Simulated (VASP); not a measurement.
# Al12N in VASP: single point with PBE

Aim: the single point of Al12N with PBE.

Everything below comes from runs of VASP 6.6.1. Logs are shortened: lines on timing, memory, paths and dates and some standing lists are left out, and cuts for length are marked.

### Step 1. The cell of the first run

The cell holds a slab with vacuum, 13 atoms: a = 5.714 Å, b = 5.714 Å, c = 19.675 Å, α = 90.00°, β = 90.00°, γ = 90.00°.

### Step 2. Single point, PBE

Contents of INCAR:

```
SYSTEM = Al12N
  ALGO = Normal
  DIPOL = 0.5 0.5 0.323
  EDIFF = 1E-6
  ENCUT = 520
  GGA = PE
  IDIPOL = 3
  ISIF = 2
  ISMEAR = 0
  LASPH = .TRUE.
  LCHARG = .FALSE.
  LDIPOL = .TRUE.
  LREAL = .FALSE.
  LWAVE = .FALSE.
  NBANDS = 32
  NELM = 100
  PREC = Accurate
  SIGMA = 0.1
```

Contents of KPOINTS:

```
k-points
0
G
  5 5 1
  0 0 0
```

Contents of POSCAR:

```
Al12N
1.0
    5.7135165839      0.0000000000      0.0000000000
    0.0000000000      5.7135165839      0.0000000000
    0.0000000000      0.0000000000     19.6746954090
Al N
12 1
Direct
    0.2500000000      0.2500000000      0.2033068323
    0.2500000000      0.7500000000      0.2033068323
    0.7500000000      0.2500000000      0.2033068323
    0.7500000000      0.7500000000      0.2033068323
    0.0000000000      0.0000000000      0.3092728581
    0.0000000000      0.5000000000      0.3092728581
    0.5000000000      0.0000000000      0.3092728581
    0.5000000000      0.5000000000      0.3092728581
    0.2500000000      0.2500000000      0.4154928571
    0.2500000000      0.7500000000      0.4154928571
    0.7500000000      0.2500000000      0.4154928571
    0.7500000000      0.7500000000      0.4154928571
    0.3333333333      0.4166666667      0.4843979396
```

Potentials or basis: VASP PAW PBE potentials, release 64 (Al, N).

On the command line:

```
> cat potpaw_PBE.64/Al/POTCAR potpaw_PBE.64/N/POTCAR > POTCAR
> mpirun -np 1 vasp_std > vasp.out
```

OUTCAR:

```text
SYSTEM = Al12N
   EDIFF = 1E-6
   ENCUT = 520
   GGA = PE
   ISIF = 2
   ISMEAR = 0
   LASPH = .TRUE.
   LREAL = .FALSE.
   NELM = 100
   PREC = Accurate

 ion  position               nearest neighbor table
   1  0.250  0.250  0.203-   2 2.86   3 2.86   2 2.86   3 2.86   7 2.90   8 2.90   5 2.90   6 2.90

   2  0.250  0.750  0.203-   1 2.86   4 2.86   1 2.86   4 2.86   7 2.90   8 2.90   5 2.90   6 2.90

   3  0.750  0.250  0.203-   1 2.86   4 2.86   4 2.86   1 2.86   7 2.90   8 2.90   5 2.90   6 2.90
[... 4 lines left out ...]
                            11 2.91  12 2.91   9 2.91  10 2.91
   6  0.000  0.500  0.309-   5 2.86   8 2.86   5 2.86   8 2.86   1 2.90   2 2.90   3 2.90   4 2.90
                            11 2.91  12 2.91   9 2.91  10 2.91
   7  0.500  0.000  0.309-   5 2.86   8 2.86   8 2.86   5 2.86   1 2.90   2 2.90   3 2.90   4 2.90
                            11 2.91  12 2.91   9 2.91  10 2.91
   8  0.500  0.500  0.309-   6 2.86   7 2.86   7 2.86   6 2.86   1 2.90   2 2.90   3 2.90   4 2.90
                            11 2.91  12 2.91   9 2.91  10 2.91
   9  0.250  0.250  0.415-  13 1.72  11 2.86  10 2.86  10 2.86  11 2.86   6 2.91   7 2.91   8 2.91
                             5 2.91
  10  0.250  0.750  0.415-  13 2.39  12 2.86   9 2.86   9 2.86  12 2.86   6 2.91   7 2.91   8 2.91
                             5 2.91
  11  0.750  0.250  0.415-   9 2.86  12 2.86  12 2.86   9 2.86   5 2.91   6 2.91   7 2.91   8 2.91

  12  0.750  0.750  0.415-  10 2.86  11 2.86  11 2.86  10 2.86   5 2.91   6 2.91   7 2.91   8 2.91

  13  0.333  0.417  0.484-   9 1.72  10 2.39

  LATTYP: Found a simple tetragonal cell.
 ALAT       =     5.7135165839
 C/A-ratio  =     3.4435351889

  Lattice vectors:

 A1 = (   5.7135165839,   0.0000000000,   0.0000000000)
 A2 = (   0.0000000000,   5.7135165839,   0.0000000000)
 A3 = (   0.0000000000,   0.0000000000,  19.6746954090)

Analysis of symmetry for initial positions (statically):
=====================================================================
 Subroutine PRICEL returns:
 Original cell was already a primitive cell.

 Routine SETGRP: Setting up the symmetry group for a
 simple tetragonal supercell.

 Subroutine GETGRP returns: Found  1 space group operations
 (whereof  1 operations were pure point group operations)
 out of a pool of 16 trial point group operations.

The static configuration has the point symmetry C_1 .

Analysis of symmetry for dynamics (positions and initial velocities):
=====================================================================
 Subroutine PRICEL returns:
[... 141 lines left out ...]
  Fermi-wavevector in a.u.,A,eV,Ry     =   0.654281  1.236412  5.824435  0.428084
  Thomas-Fermi vector in A             =   1.724790
   LORBIT       =      0    0 simple, 1 ext, 2 COOP (PROOUT), +10 PAW based schemes
   GGA     = PE    functional components
   LHFCALC =     F    Hartree Fock is set to
   AEXX    =    0.0000 exact exchange contribution
   IVDW    =     0    specifies the selected vdW correction
   LEPSILON=     F    determine dielectric tensor
   LRPA    =     F    only Hartree local field effects (RPA)
 non-spin polarized calculation
 Gauss-broadening in eV      SIGMA  =   0.10
  energy-cutoff  :      520.00
  volume of cell :      642.27
 maximum number of plane-waves:     17320
   NGX = 21   NGY = 21   NGZ = 73

 dipolmoment           0.000000      0.000000     -0.118421 electrons x Angstroem

 number of electron      41.0000000 magnetization

 dipolmoment           0.000000      0.000000      0.257059 electrons x Angstroem

 Free energy of the ion-electron system (eV)
  ---------------------------------------------------
  ext. energy  EPLUGINS =         0.00000000
  ---------------------------------------------------
  free energy    TOTEN  =       -47.76425271 eV

  energy without entropy =      -47.73732752  energy(sigma->0) =      -47.75079012

 E-fermi :  -0.8382     XC(G=0):  -4.2905

 val. band max:       -0.8390596697   @ k =  -0.4000   0.2000   0.0000
 cond. band min:      -0.7971368410   @ k =   0.2000   0.2000   0.0000
 fundamental gap:      0.0419228286
 Fermi energy:        -0.8381769742

 k-point     1 :       0.0000    0.0000    0.0000
  band No.  band energies     occupation
      1     -13.7459      2.00000
      2     -10.8924      2.00000
      3      -8.6596      2.00000
      4      -6.6190      2.00000
      5      -6.5759      2.00000
      6      -6.4924      2.00000
[... 444 lines left out ...]
     31       1.9954      0.00000
     32       2.3085      0.00000

------------------------ aborting loop because EDIFF is reached ----------------------------------------

 vacuum level on the upper side and lower side of the slab       (xc-potential included)         0.676        -0.711

  FORCE on cell =-STRESS in cart. coord.  units (eV):
  Direction    XX          YY          ZZ          XY          YZ          ZX
  --------------------------------------------------------------------------------------
  -------------------------------------------------------------------------------------
  Total       -7.1376436     -9.8621460     -0.4243282      2.2484208      2.8983322      0.8186196
  in kB      -17.8053468    -24.6018070     -1.0585160      5.6088415      7.2300906      2.0421035
  external PRESSURE =     -14.4885566 kB  Pullay stress =       0.0000000 kB

 VOLUME and BASIS-vectors are now :
 -----------------------------------------------------------------------------
  energy-cutoff  :      520.00
  volume of cell :      642.27
      direct lattice vectors                 reciprocal lattice vectors
     5.713516584  0.000000000  0.000000000     0.175023558  0.000000000  0.000000000
     0.000000000  5.713516584  0.000000000     0.000000000  0.175023558  0.000000000
     0.000000000  0.000000000 19.674695409     0.000000000  0.000000000  0.050826708

 POSITION                                       TOTAL-FORCE (eV/Angst)
 -----------------------------------------------------------------------------------
      1.42838      1.42838      4.00000         0.021320     -0.062583      0.024209
      1.42838      4.28514      4.00000         0.059264      0.128923      0.022979
      4.28514      1.42838      4.00000         0.019737      0.126608      0.025022
      4.28514      4.28514      4.00000        -0.051345     -0.104913      0.077572
      0.00000      0.00000      6.08485        -0.022904     -0.022436     -0.051546
      0.00000      2.85676      6.08485        -0.028584      0.039449     -0.008902
      2.85676      0.00000      6.08485         0.065157     -0.007764      0.070948
      2.85676      2.85676      6.08485         0.050293      0.025792     -0.098983
      1.42838      1.42838      8.17470        -0.788700     -1.373474     -1.359491
      1.42838      4.28514      8.17470         0.259871     -1.464048      1.085462
      4.28514      1.42838      8.17470        -0.496763      0.168205      0.258457
      4.28514      4.28514      8.17470         0.059408      0.083361     -0.068038
      1.90451      2.38063      9.53038         0.853246      2.462881      0.022311
 -----------------------------------------------------------------------------------
    total drift:                               -0.000095     -0.000087      0.000191

  FREE ENERGIE OF THE ION-ELECTRON SYSTEM (eV)
  ---------------------------------------------------
  free  energy   TOTEN  =       -47.7642527114 eV

  energy  without entropy=      -47.7373275199  energy(sigma->0) =      -47.75079012

 vacuum level on the upper side and lower side of the slab         4.907         3.478
```

stdout:

```text
POSCAR found type information on POSCAR AlN
 POSCAR found :  2 types and      13 ions
 scaLAPACK will be used
 LDA part: xc-table for (Slater+PW92), standard interpolation
 POSCAR, INCAR and KPOINTS ok, starting setup
 FFT: planning ... GRIDC
 FFT: planning ... GRID_SOFT
 FFT: planning ... GRID
 WAVECAR not read
 entering main loop
```

It took 4.4 min on 1 thread of Intel Xeon 6975P-C (Granite Rapids), shared host; peak memory 0.65 GiB.

Results:

| Quantity | Value |
| --- | --- |
| Free energy | -47.7643 eV |
| Largest force | 2.607 eV/Å |
| Band gap on the k mesh | zero (an odd number of electrons rules out a gap without spin polarisation) |

Forces in eV/Å, atoms in the order of the input:
```
Al   0.021 -0.063  0.024
Al   0.059  0.129  0.023
Al   0.020  0.127  0.025
Al  -0.051 -0.105  0.078
Al  -0.023 -0.022 -0.052
Al  -0.029  0.039 -0.009
Al   0.065 -0.008  0.071
Al   0.050  0.026 -0.099
Al  -0.789 -1.373 -1.359
Al   0.260 -1.464  1.085
Al  -0.497  0.168  0.258
Al   0.059  0.083 -0.068
N    0.853  2.463  0.022
```

Levels at points of the mesh, in eV from the Fermi level:
| k point | band 17 | band 18 | band 19 | band 20 | band 21 | band 22 | band 23 | band 24 | band 25 | band 26 |
| --- | --- | --- | --- | --- | --- | --- | --- | --- | --- | --- |
| (0.00, 0.00, 0.00) | -1.44 | -1.09 | -0.77 | -0.52 | -0.37 | -0.12 | -0.04 | 0.17 | 0.82 | 1.17 |

The gap in the log of VASP goes by the Fermi energy; the results here count the filled bands.